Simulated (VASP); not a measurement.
# TePtSe in VASP: notebook

TePtSe is run at these levels: r2SCAN; tasks: single point.

All numbers are computed with VASP 6.6.1; they aren't measurements. Logs are shortened: lines on timing, memory, paths and dates and some standing lists are left out, and cuts for length are marked.

**1. The cell of the first run**

The cell holds a slab with vacuum, 3 atoms: a = 3.734 Å, b = 3.734 Å, c = 18.714 Å, α = 90.00°, β = 90.00°, γ = 120.00°.

**2. Single point, r2SCAN (plane stretched by 0.97)**

File POSCAR:

```
TePtSe
1.0
    3.7341163915      0.0000000000      0.0000000000
   -1.8670581958      3.2338396557      0.0000000000
    0.0000000000      0.0000000000     18.7144000000
Pt Se Te
1 1 1
Direct
    0.0000000000      0.0000000000      0.5029339264
    0.3333333333      0.6666666667      0.5725219342
    0.6666666667      0.3333333333      0.4274780658
```

File INCAR.step1:

```
SYSTEM = TePtSe
ALGO = Normal ; DIPOL = 0.5 0.5 0.501
EDIFF = 1E-5 ; ENCUT = 440
GGA = PE ; GGA_COMPAT = .FALSE.
IDIPOL = 3 ; ISMEAR = -1
LASPH = .TRUE. ; LCHARG = .FALSE.
LDIPOL = .TRUE. ; LREAL = .FALSE.
LWAVE = .TRUE. ; NBANDS = 18
NELM = 120 ; NELMDL = -8
PREC = Accurate ; SIGMA = 0.02
```

File INCAR.step2:

```
SYSTEM = TePtSe
ALGO = Normal ; DIPOL = 0.5 0.5 0.501
EDIFF = 1E-6 ; ENCUT = 440
GGA_COMPAT = .FALSE. ; IDIPOL = 3
ISIF = 2 ; ISMEAR = -1
ISTART = 1 ; LASPH = .TRUE.
LCHARG = .FALSE. ; LDIPOL = .TRUE.
LMIXTAU = .TRUE. ; LREAL = .FALSE.
LWAVE = .FALSE. ; METAGGA = R2SCAN
NBANDS = 18 ; NELM = 120
PREC = Accurate ; SIGMA = 0.02
```

File KPOINTS:

```
k-points
0
G
  9 9 1
  0 0 0
```

Potentials or basis: VASP PAW PBE potentials, release 64 (Pt, Se, Te).

Launch:

```sh
cat potpaw_PBE.64/Pt/POTCAR potpaw_PBE.64/Se/POTCAR potpaw_PBE.64/Te/POTCAR > POTCAR
cp INCAR.step1 INCAR
mpirun -np 1 vasp_std > vasp.out
cp INCAR.step2 INCAR
mpirun -np 1 vasp_std > vasp.out
```

OUTCAR:

```text
SYSTEM = TePtSe
   EDIFF = 1E-6
   ENCUT = 440
   ISIF = 2
   ISMEAR = -1
   ISTART = 1
   LASPH = .TRUE.
   LREAL = .FALSE.
   METAGGA = R2SCAN
   NELM = 120
   PREC = Accurate

 ion  position               nearest neighbor table
   1  0.000  0.000  0.503-   2 2.52   2 2.52   2 2.52   3 2.58   3 2.58   3 2.58
   2  0.333  0.667  0.573-   1 2.52   1 2.52   1 2.52
   3  0.667  0.333  0.427-   1 2.58   1 2.58   1 2.58

  LATTYP: Found a hexagonal cell.
 ALAT       =     3.7341163915
 C/A-ratio  =     5.0117345144

  Lattice vectors:

 A1 = (   3.7341163915,   0.0000000000,   0.0000000000)
 A2 = (  -1.8670581958,   3.2338396557,   0.0000000000)
 A3 = (   0.0000000000,   0.0000000000,  18.7144000000)

Analysis of symmetry for initial positions (statically):
=====================================================================
 Subroutine PRICEL returns:
 Original cell was already a primitive cell.

 Routine SETGRP: Setting up the symmetry group for a
 hexagonal supercell.

 Subroutine GETGRP returns: Found  6 space group operations
 (whereof  6 operations were pure point group operations)
 out of a pool of 24 trial point group operations.

The static configuration has the point symmetry C_3v.

Analysis of symmetry for dynamics (positions and initial velocities):
=====================================================================
 Subroutine PRICEL returns:
 Original cell was already a primitive cell.

 Routine SETGRP: Setting up the symmetry group for a
 hexagonal supercell.

 Subroutine GETGRP returns: Found  6 space group operations
 (whereof  6 operations were pure point group operations)
 out of a pool of 24 trial point group operations.

The dynamic configuration has the point symmetry C_3v.

 Subroutine INISYM returns: Found  6 space group operations
 (whereof  6 operations are pure point group operations),
 and found     1 'primitive' translations

----------------------------------------------------------------------------------------

                                     Primitive cell

  volume of cell :     225.9864

  direct lattice vectors                    reciprocal lattice vectors
     3.734116392  0.000000000  0.000000000     0.267800972  0.154614963  0.000000000
    -1.867058196  3.233839656  0.000000000     0.000000000  0.309229927  0.000000000
     0.000000000  0.000000000 18.714400000     0.000000000  0.000000000  0.053434788

  length of vectors
     3.734116392  3.734116392 18.714400000     0.309229927  0.309229927  0.053434788

  position of ions in fractional coordinates (direct lattice)
     0.000000000  0.000000000  0.502933926
     0.333333333  0.666666667  0.572521934
     0.666666667  0.333333333  0.427478066

  ion indices of the primitive-cell ions
   primitive index   ion index
                 1           1
                 2           2
                 3           3

----------------------------------------------------------------------------------------

 KPOINTS: k-points

Automatic generation of k-mesh.
 Grid dimensions read from file:
 generate k-points for:    9    9    1

 Generating k-lattice:

  Cartesian coordinates                     Fractional coordinates (reciprocal lattice)
     0.029755664  0.017179440  0.000000000     0.111111111  0.000000000  0.000000000
     0.000000000  0.034358881  0.000000000     0.000000000  0.111111111  0.000000000
     0.000000000  0.000000000  0.053434788     0.000000000  0.000000000  1.000000000

  Length of vectors
     0.034358881  0.034358881  0.053434788

  Shift w.r.t. Gamma in fractional coordinates (k-lattice)
     0.000000000  0.000000000  0.000000000

 Subroutine IBZKPT returns following result:
 ===========================================

 Found     12 irreducible k-points:

 Following reciprocal coordinates:
            Coordinates               Weight
  0.000000  0.000000  0.000000      1.000000
  0.111111 -0.000000  0.000000      6.000000
  0.222222 -0.000000  0.000000      6.000000
  0.333333 -0.000000  0.000000      6.000000
  0.444444 -0.000000  0.000000      6.000000
  0.111111  0.111111  0.000000      6.000000
  0.222222  0.111111  0.000000     12.000000
  0.333333  0.111111  0.000000     12.000000
  0.444444  0.111111  0.000000      6.000000
  0.222222  0.222222  0.000000      6.000000
  0.333333  0.222222  0.000000     12.000000
  0.333333  0.333333  0.000000      2.000000
   k-points           NKPTS =     12   k-points in BZ     NKDIM =     12   number of bands    NBANDS=     18
   number of dos      NEDOS =    301   number of ions     NIONS =      3
   total plane-waves  NPLWV = 100352
   dimension x,y,z NGX =    28 NGY =   28 NGZ =  128
   dimension x,y,z NGXF=    56 NGYF=   56 NGZF=  256
   ions per type =               1   1   1
   NGX,Y,Z   is equivalent  to a cutoff of  12.47, 12.47, 11.37 a.u.
   NGXF,Y,Z  is equivalent  to a cutoff of  24.93, 24.93, 22.74 a.u.
 SYSTEM =  TePtSe
   PREC   = accura    normal or accurate (medium, high low for compatibility)
   ISTART =      1    job   : 0-new  1-cont  2-samecut
   ICHARG =      0    charge: 1-file 2-atom 10-const
   ISPIN  =      1    spin polarized calculation?
   LNONCOLLINEAR =      F non collinear calculations
   LSORBIT =      F    spin-orbit coupling
   LASPH  =      T    aspherical Exc in radial PAW
   ENCUT  =  440.0 eV  32.34 Ry    5.69 a.u.   6.39  6.39 32.01*2*pi/ulx,y,z
   NELM   =    120;   NELMIN=  2; NELMDL=  0     # of ELM steps
   EDIFF  = 0.1E-05   stopping-criterion for ELM
   LREAL  =      F    real-space projection
   EDIFFG = 0.1E-04   stopping-criterion for IOM
   NSW    =      0    number of steps for IOM
   IBRION =     -1    ionic relax: 0-MD 1-quasi-New 2-CG
   NFREE  =      0    steps in history (QN), initial steepest desc. (CG)
   ISIF   =      2    stress and relaxation
   ISYM   =      2    0-nonsym 1-usesym 2-fastsym
   POTIM  = 0.5000    time-step for ionic-motion
   TEBEG  =    0.0;   TEEND  =   0.0 temperature during run
   PSTRESS=    0.0 pullay stress
   NELECT =      22.0000    total number of electrons
   NUPDOWN=      -1.0000    fix difference up-down
   EMIN   =  10.00;   EMAX   =-10.00  energy-range for DOS
   EFERMI =   0.00;   METHOD = LEGACY
   ISMEAR =    -1;   SIGMA  =   0.02  broadening in eV -4-tet -1-fermi 0-gaus
   EFERMI_NEDOS =   21; number of points for ismear=-14 and -15
   IALGO  =     38    algorithm
   IMIX   =      4    mixing-type and parameters
     AMIX     =   0.40;   BMIX     =  1.00
     AMIX_MAG =   1.60;   BMIX_MAG =  1.00
  volume/ion in A,a.u.               =      75.33       508.34
  Fermi-wavevector in a.u.,A,eV,Ry     =   0.753104  1.423160  7.716758  0.567166
  Thomas-Fermi vector in A             =   1.850467
   LORBIT       =      0    0 simple, 1 ext, 2 COOP (PROOUT), +10 PAW based schemes
   METAGGA = R2SCAN    functional components
   LHFCALC =     F    Hartree Fock is set to
   AEXX    =    0.0000 exact exchange contribution
   IVDW    =     0    specifies the selected vdW correction
   LEPSILON=     F    determine dielectric tensor
   LRPA    =     F    only Hartree local field effects (RPA)
 non-spin polarized calculation
  energy-cutoff  :      440.00
  volume of cell :      225.99
 maximum number of plane-waves:      4781
 NGX is ok and might be reduce to    28
   NGX = 13   NGY = 13   NGZ = 65

 number of electron      21.9999998 magnetization

 dipolmoment           0.000000      0.000000      0.057765 electrons x Angstroem

 Free energy of the ion-electron system (eV)
  ---------------------------------------------------
  ext. energy  EPLUGINS =         0.00000000
  ---------------------------------------------------
  free energy    TOTEN  =       -92.28624695 eV

  energy without entropy =      -92.28624695  energy(sigma->0) =      -92.28624695

 E-fermi :  -1.1610     XC(G=0):  -3.7836

 val. band max:       -1.6475057074   @ k =   0.0000   0.0000   0.0000
 cond. band min:      -0.5975324952   @ k =   0.3333   0.3333   0.0000
 fundamental gap:      1.0499732123
 Fermi energy:        -1.1609947676

 k-point     1 :       0.0000    0.0000    0.0000
  band No.  band energies     occupation
      1     -16.3492      2.00000
      2     -14.0071      2.00000
      3      -7.6141      2.00000
      4      -7.4511      2.00000
      5      -7.4511      2.00000
      6      -5.3920      2.00000
[... 10 lines left out ...]
     17       4.3094      0.00000
     18       5.5989      0.00000

 k-point     2 :       0.1111   -0.0000    0.0000
  band No.  band energies     occupation
      1     -16.2041      2.00000
      2     -13.9873      2.00000
      3      -7.5672      2.00000
      4      -7.3984      2.00000
      5      -7.3685      2.00000
      6      -5.5494      2.00000
[... 10 lines left out ...]
     17       4.6951      0.00000
     18       5.4411      0.00000

 k-point     3 :       0.2222   -0.0000    0.0000
  band No.  band energies     occupation
      1     -15.8118      2.00000
      2     -13.9204      2.00000
      3      -7.5847      2.00000
      4      -7.1793      2.00000
      5      -7.0412      2.00000
      6      -6.1555      2.00000
[... 10 lines left out ...]
     17       4.9230      0.00000
     18       5.8500      0.00000

 k-point     4 :       0.3333   -0.0000    0.0000
  band No.  band energies     occupation
      1     -15.3297      2.00000
      2     -13.7684      2.00000
      3      -7.8394      2.00000
      4      -7.0496      2.00000
      5      -6.9882      2.00000
      6      -6.3343      2.00000
[... 123 lines left out ...]
      4      -7.3306      2.00000
      5      -6.6709      2.00000
      6      -6.2969      2.00000
[... 10 lines left out ...]
     17       6.2580      0.00000
     18       6.6097      0.00000

 k-point    11 :       0.3333    0.2222    0.0000
  band No.  band energies     occupation
      1     -14.9176      2.00000
      2     -13.4100      2.00000
      3      -8.1678      2.00000
      4      -7.3231      2.00000
      5      -6.7873      2.00000
      6      -5.9500      2.00000
[... 10 lines left out ...]
     17       6.6660      0.00000
     18       7.0988      0.00000

 k-point    12 :       0.3333    0.3333    0.0000
  band No.  band energies     occupation
      1     -14.8573      2.00000
      2     -13.3029      2.00000
      3      -7.8584      2.00000
      4      -7.5822      2.00000
      5      -7.1864      2.00000
      6      -5.7516      2.00000
[... 10 lines left out ...]
     17       7.0233      0.00000
     18       7.5431      0.00000

------------------------ aborting loop because EDIFF is reached ----------------------------------------

 vacuum level on the upper side and lower side of the slab       (xc-potential included)         0.411        -0.429

  FORCE on cell =-STRESS in cart. coord.  units (eV):
  Direction    XX          YY          ZZ          XY          YZ          ZX
  --------------------------------------------------------------------------------------
  -------------------------------------------------------------------------------------
  Total        4.1470354      4.1470354      2.2438944     -0.0000000      0.0000000      0.0000000
  in kB       29.4012693     29.4012693     15.9085558     -0.0000000      0.0000000      0.0000000
  external PRESSURE =      24.9036981 kB  Pullay stress =       0.0000000 kB

 VOLUME and BASIS-vectors are now :
 -----------------------------------------------------------------------------
  energy-cutoff  :      440.00
  volume of cell :      225.99
      direct lattice vectors                 reciprocal lattice vectors
     3.734116392  0.000000000  0.000000000     0.267800972  0.154614963  0.000000000
    -1.867058196  3.233839656  0.000000000     0.000000000  0.309229927  0.000000000
     0.000000000  0.000000000 18.714400000     0.000000000  0.000000000  0.053434788

 POSITION                                       TOTAL-FORCE (eV/Angst)
 -----------------------------------------------------------------------------------
      0.00000      0.00000      9.41211         0.000000      0.000000      0.189798
     -0.00000      2.15589     10.71440        -0.000000      0.000000      0.731565
      1.86706      1.07795      8.00000         0.000000      0.000000     -0.921363
 -----------------------------------------------------------------------------------
    total drift:                                0.000001     -0.000000     -0.000414

  FREE ENERGIE OF THE ION-ELECTRON SYSTEM (eV)
  ---------------------------------------------------
  free  energy   TOTEN  =       -92.2862469499 eV

  energy  without entropy=      -92.2862469499  energy(sigma->0) =      -92.28624695

 vacuum level on the upper side and lower side of the slab         4.041         3.173
```

Run time: 6.5 min. Hardware: 1 thread of Intel Xeon 8259CL, shared host; peak memory 0.33 GiB.

Results:

```
Free energy            : -92.2862 eV
Largest force          : 0.921 eV/Å
Band gap on the k mesh : 1.05 eV (least direct gap 1.65 eV)
```

Forces on the atoms (eV/Å):
```
Pt   0.000  0.000  0.190
Se   0.000  0.000  0.732
Te   0.000  0.000 -0.921
```

Levels at points of the mesh, in eV from the valence-band top:
```csv
k point,band 7,band 8,band 9,band 10,band 11,band 12,band 13,band 14,band 15,band 16
"(0.00, 0.00, 0.00)",-3.74,-2.10,-0.88,0.00,0.00,3.12,3.12,4.37,5.28,5.59
```

Caveat: the cell differs from its parent crystal (plane stretched by 0.97); the PAW data sets were made with another functional, which shifts forces and pressure a little; spin-orbit coupling is left out, which moves the levels of the heavy elements.

[end of part 1 of 2]
